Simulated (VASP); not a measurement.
Here is a VASP 6.6.1 calculation.

POSCAR

```
PtS2
1.0
    3.3646902789      0.0000000000      0.0000000000
   -1.6823451394      2.9139072574      0.0000000000
    0.0000000000      0.0000000000      4.8518328964
Pt S
1 2
Direct
    0.0000000000      0.0000000000      0.0000000000
    0.3333333333      0.6666666667      0.2689619839
    0.6666666667      0.3333333333      0.7310380161
```

INCAR.step1

```
PREC = Accurate ; ENCUT = 520
EDIFF = 1E-5 ; ISMEAR = 0
SIGMA = 0.01 ; LREAL = F
LASPH = T ; NELM = 80
ALGO = Normal ; ISIF = 2
LWAVE = T ; LCHARG = F
NBANDS = 18 ; GGA = PE
```

INCAR.step2

```
PREC = Accurate ; ENCUT = 520
EDIFF = 1E-6 ; ISMEAR = 0
SIGMA = 0.01 ; LREAL = F
LASPH = T ; NELM = 80
ALGO = Normal ; ISIF = 2
LWAVE = F ; LCHARG = F
GGA = PE ; LHFCALC = T
HFSCREEN = 0.2079 ; PRECFOCK = Normal
NBANDS = 18 ; ISTART = 1
```

Contents of KPOINTS:

```
Automatic mesh
0
Gamma
  6 6 4
```

Potentials or basis: VASP PAW PBE potentials, release 64 (Pt, S).

The run is started by

```console
$ cat potpaw_PBE.64/Pt/POTCAR potpaw_PBE.64/S/POTCAR > POTCAR
$ cp INCAR.step1 INCAR
$ mpirun -np 1 vasp_std > vasp.out
$ cp INCAR.step2 INCAR
$ mpirun -np 1 vasp_std > vasp.out
```

(1) Estimate the largest force.

(2) Estimate the band gap on the k mesh.

## Answers

(1) 0.439 eV/Å.

(2) 0.75 eV (least direct gap 1.59 eV).

Caveat: the cell differs from its parent crystal (strain -5.3%); the PAW data sets were made with another functional, which shifts forces and pressure a little; spin-orbit coupling is left out, which moves the levels of the heavy elements.

Timing: the HSE06 single point behind this (3 atoms in its input) took 89 min of wall time on one MPI rank of virtual AMD Turin. The host was shared, so the time is rough.
